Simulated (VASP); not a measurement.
# Si12CO22 (a cell with a defect) in VASP: notebook, part 2 of 2

VASP 6.6.1.

## 4. Single point, LDA, collinear spin

File INCAR:

```
PREC = Accurate
ENCUT = 520
EDIFF = 1E-6
ISMEAR = -1
SIGMA = 0.01
LREAL = Auto
LASPH = True
NELM = 200
ALGO = Normal
ISIF = 2
LWAVE = False
LCHARG = False
ISPIN = 2
MAGMOM = 0 -0.01 -0.02 0 0 0 0 0 0 0 0 0 0.03 0 -0.01 0.01 -0.02 0.02 -0.02 0 0 -0.01 0 0 0 0.03 0 0 0 0 0.02 0 0 0 0.65
LORBIT = 11
NUPDOWN = 1.0
GGA = CA
NBANDS = 119
NELECT = 183.0
GGA_COMPAT = False
```

File KPOINTS:

```
Automatic mesh
0
Gamma
  1 1 1
  0.25 0.25 0.25
```

File POSCAR:

```
Si12CO22
1.0
   -2.5104095144      4.3481568267      5.5092742089
    5.0208190287      0.0000000000      5.5092742089
    5.0208190287      8.6963136534      0.0000000000
Si O C
12 22 1
Direct
    0.4063552390      0.9238146516      0.0438992210
    0.9382040103      0.4284137908      0.2625395094
   -0.0018894175      0.0003517277      0.2642717079
    0.5060557871      0.5099649320      0.0034496139
    0.0829947428      0.5759377583      0.4548247380
    0.5830349995      0.0819057041      0.2047863499
    0.4038491678      0.9285375319      0.5365482178
    0.9111500859      0.4298833067      0.7788995030
   -0.0059009960     -0.0006560682      0.7648336516
    0.4877117359      0.4861283898      0.5228291039
    0.1195826483      0.5691753885      0.9265213831
    0.5849043886      0.0694966002      0.7117568162
    0.0756607901      0.4927210622      0.3241073839
    0.5665987826      0.9641804514      0.1008755171
    0.0479260625      0.8169487200      0.3984532713
    0.5459408918      0.3143182383      0.1334983183
    0.1847895947      0.0310451364      0.1277576321
    0.2989227168      0.4790060357      0.4801907833
    0.8083151452      1.0021087670      0.2233719993
    0.4248590687      0.6901883579      0.0821999421
    0.4278481965      0.0378295804      0.3630055519
    0.9867994741      0.4735209607      0.0889896142
    0.0875466704      0.4860788460      0.8081276876
    0.5543574495      0.9804599340      0.5957701660
    0.0487167797      0.8061474817      0.8951854569
    0.5390298171      0.3079583425      0.6600156872
    0.1782028842      0.0077690532      0.6199636420
    0.7047084739      0.5344584767      0.8740841248
    0.3463516085      0.4974943478      0.9315798281
    0.8106835215      0.9829104625      0.7202253323
    0.4577075558      0.6923242387      0.5576861857
    0.9387935174      0.1931480587      0.8248003451
    0.4313342559      0.0157569567      0.8704112750
    0.9178975505      0.5162622514      0.6041812103
    0.6932465230      0.4542177726      0.3624883556
```

Potentials or basis: VASP PAW LDA potentials, release 64 (Si, O, C).

Launch:

```
$ cat potpaw_LDA.64/Si/POTCAR potpaw_LDA.64/O/POTCAR potpaw_LDA.64/C/POTCAR > POTCAR
$ mpirun -np 1 vasp_std > vasp.out
```

OUTCAR:

```text
PREC = Accurate
   ENCUT = 520
   EDIFF = 1E-6
   ISMEAR = -1
   LREAL = Auto
   LASPH = True
   NELM = 200
   ISIF = 2
   ISPIN = 2
   LORBIT = 11
   NUPDOWN = 1.0
   GGA = CA
   NELECT = 183.0

 ion  position               nearest neighbor table
   1  0.406  0.924  0.044-  33 1.61  20 1.62  14 1.63  17 1.66   4 3.07   6 3.07  12 3.09   3 3.11

   2  0.938  0.428  0.263-  22 1.59  13 1.61  35 1.75   3 3.07   5 3.11  11 3.12
   3  0.998  0.000  0.264-  19 1.60  17 1.60  15 1.61   2 3.07   5 3.09   1 3.11
   4  0.506  0.510  0.003-  16 1.62  28 1.62  29 1.63  20 1.63   1 3.07  11 3.09   8 3.12   6 3.14

   5  0.083  0.576  0.455-  18 1.61  34 1.62  13 1.65  15 1.65   8 3.02   3 3.09   2 3.11  10 3.13

   6  0.583  0.082  0.205-  16 1.61  21 1.62  14 1.63  19 1.65   1 3.07   7 3.10   4 3.14
   7  0.404  0.929  0.537-  27 1.62  24 1.63  21 1.63  31 1.63   6 3.10  12 3.13
   8  0.911  0.430  0.779-  28 1.62  32 1.63  23 1.64  34 1.64   5 3.02  11 3.05   9 3.11   4 3.12

   9  0.994  0.999  0.765-  30 1.63  27 1.63  32 1.63  25 1.63  11 3.06   8 3.11  12 3.12
  10  0.488  0.486  0.523-  26 1.61  31 1.62  18 1.62  35 1.83  12 3.05   5 3.13
  11  0.120  0.569  0.927-  29 1.61  23 1.62  25 1.62  22 1.65   8 3.05   9 3.06   4 3.09   2 3.12

  12  0.585  0.069  0.712-  30 1.62  33 1.63  24 1.63  26 1.63  10 3.05   1 3.09   9 3.12   7 3.13

  13  0.076  0.493  0.324-   2 1.61   5 1.65
  14  0.567  0.964  0.101-   6 1.63   1 1.63
[... 502 lines left out ...]
  volume of cell :      481.10
      direct lattice vectors                 reciprocal lattice vectors
    -2.510409514  4.348156827  5.509274209    -0.099585346  0.057495626  0.090756056
     5.020819029  0.000000000  5.509274209     0.099585346 -0.057495626  0.090756056
     5.020819029  8.696313653  0.000000000     0.049792673  0.086243439 -0.045378028

 POSITION                                       TOTAL-FORCE (eV/Angst)
 -----------------------------------------------------------------------------------
      3.83860      2.14866      7.32827        -0.021537     -0.009013      0.011932
      1.11388      6.36258      7.52907         0.246240     -0.145525      0.081533
     -1.17704      6.63813      5.50080        -0.189444     -0.092885     -0.213366
      1.30735      2.23041      5.59754         0.010755      0.030925     -0.009559
      4.96692      4.31617      3.63024        -0.081664     -0.037709     -0.031016
     -0.02423      4.31601      3.66334        -0.017632      0.023776      0.031325
[... 27 lines left out ...]
      3.32125      9.24531      7.90118        -0.130791      0.281249      0.212090
      2.36020      6.16666      6.32170        -0.110632      0.157639      0.117340
 -----------------------------------------------------------------------------------
    total drift:                                0.004032      0.013684     -0.015759

  FREE ENERGIE OF THE ION-ELECTRON SYSTEM (eV)
  ---------------------------------------------------
  free  energy   TOTEN  =      -297.8381216725 eV

  energy  without entropy=     -297.8381216725  energy(sigma->0) =     -297.83812167

 total charge

# of ion       s       p       d       tot
------------------------------------------
    1        0.642   0.982   0.000   1.625
    2        0.688   0.984   0.000   1.672
    3        0.661   0.934   0.000   1.595
    4        0.641   0.988   0.000   1.629
    5        0.641   0.975   0.000   1.616
    6        0.641   0.989   0.000   1.630
[... 27 lines left out ...]
   34        1.539   3.648   0.000   5.187
   35        0.899   1.431   0.000   2.331
--------------------------------------------------
tot         42.494  93.632   0.000 136.126

 magnetization (x)

# of ion       s       p       d       tot
------------------------------------------
    1       -0.001  -0.001   0.000  -0.002
    2       -0.009  -0.013   0.000  -0.022
    3       -0.021  -0.033   0.000  -0.054
    4       -0.000  -0.000   0.000  -0.000
    5       -0.002  -0.001   0.000  -0.003
    6       -0.000  -0.000   0.000  -0.000
[... 27 lines left out ...]
   34        0.000   0.002   0.000   0.002
   35        0.029   0.544   0.000   0.573
--------------------------------------------------
tot         -0.014   0.534   0.000   0.520
```

stdout:

```text
POSCAR found type information on POSCAR SiO C
 POSCAR found :  3 types and      35 ions
 scaLAPACK will be used
 LDA part: xc-table for (Slater(with rela. corr.)+CA(PZ))
 , standard interpolation
 POSCAR, INCAR and KPOINTS ok, starting setup
 FFT: planning ... GRIDC
 FFT: planning ... GRID_SOFT
 FFT: planning ... GRID
 WAVECAR not read
 entering main loop
 the old and the new charge density differ
 old charge density:   184.00000 new  183.00000
    0.487E+01
```

Run time: 1.9 min. Hardware: 1 thread of Oxide Virtual Turin-like, shared host; peak memory 0.46 GiB.

What came out:

```yaml
Free_energy: -297.8381 eV
Largest_force: 0.376 eV/Å
Net_moment: 1.00 μB per cell
Site_moments: Si -0.00, -0.02, -0.05, +0.00, -0.01 (each value once); O +0.03, -0.00, -0.01, +0.01, -0.02, +0.02, +0.00 (each value once); C +0.57 μB
Valence_electrons_inside_the_program's_atomic_spheres: Si 1.62, 1.67, 1.59, 1.63, 1.65 (each value once); O 5.17, 5.19, 5.21, 5.18, 5.20 (each value once); C 2.33
```

Forces in eV/Å, atoms in the order of the input:
```
Si  -0.022 -0.009  0.012
Si   0.246 -0.146  0.082
Si  -0.189 -0.093 -0.213
Si   0.011  0.031 -0.010
Si  -0.082 -0.038 -0.031
Si  -0.018  0.024  0.031
Si   0.013 -0.029  0.020
Si   0.021 -0.023  0.019
Si   0.005  0.013 -0.022
Si  -0.013  0.064 -0.071
Si  -0.005  0.045 -0.067
Si  -0.022 -0.012  0.009
O    0.253  0.085 -0.059
O    0.333 -0.093 -0.119
O   -0.205 -0.236 -0.077
O   -0.159 -0.163 -0.065
O   -0.085  0.212 -0.161
O    0.251  0.032  0.125
O    0.182  0.018  0.068
O   -0.119 -0.247  0.182
O   -0.199  0.216  0.107
O   -0.096  0.090  0.297
O    0.262  0.013 -0.169
O    0.253 -0.024 -0.148
O   -0.254 -0.255 -0.033
O   -0.187 -0.193 -0.136
O   -0.080  0.254 -0.079
O   -0.142  0.126 -0.196
O    0.286  0.100  0.033
O    0.269  0.057  0.093
O   -0.011 -0.210  0.000
O   -0.120 -0.272  0.116
O   -0.137  0.222  0.134
O   -0.131  0.281  0.212
C   -0.111  0.158  0.117
```

Caveat: the k points lie up to 0.92 Å⁻¹ apart, too coarse for converged energies, forces and pressures; the cell carries a net charge on a neutralising background, which shifts energy and pressure; the total moment is fixed, so each spin has its own Fermi level and the state may be an excited one.
